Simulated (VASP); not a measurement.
Input of a VASP 6.6.1 run:

Contents of INCAR:

```
ALGO = Normal
DIPOL = 0.5 0.5 0.569
EDIFF = 1E-6
ENCUT = 520
GGA = PE
GGA_COMPAT = F
IDIPOL = 3
ISIF = 2
ISMEAR = 0
IVDW = 13
LASPH = T
LCHARG = T
LDIPOL = T
LELF = T
LREAL = F
LVACPOTAV = T
LVHAR = T
LWAVE = F
NBANDS = 28
NELM = 120
NELMDL = -8
PREC = Accurate
SIGMA = 0.04
```

KPOINTS

```
k-points
0
Gamma
  12 12 1
```

POSCAR

```
Ti2CO2
1.0
    3.0664221244      0.0000000000      0.0000000000
   -1.5332110622      2.6555994585      0.0000000000
    0.0000000000      0.0000000000     22.6000000000
O Ti C
2 2 1
Direct
    0.0000000000      0.0000000000      0.4727668024
    0.3333333333      0.6666666667      0.6656847327
    0.3333333333      0.6666666667      0.5120758538
    0.0000000000      0.0000000000      0.6266205391
    0.6666666667      0.3333333333      0.5692455041
```

Potentials or basis: VASP PAW PBE potentials, release 64 (O, Ti_sv, C).

Command:

```bash
$ cat potpaw_PBE.64/O/POTCAR potpaw_PBE.64/Ti_sv/POTCAR potpaw_PBE.64/C/POTCAR > POTCAR
$ mpirun -np 1 vasp_std > vasp.out
```

(1) What does it give for the band gap on the k mesh?

(2) Estimate the dispersion energy per atom.

(3) What does it give for the largest force?

## Answers

(1) 0.45 eV (least direct gap 0.62 eV).

(2) -0.171 eV.

(3) 0.098 eV/Å.

The PBE+D4 single point behind this (5 atoms in its input) took 5.5 min of wall time on one MPI rank of Intel Xeon (Emerald Rapids). The host was shared, so the time is rough.
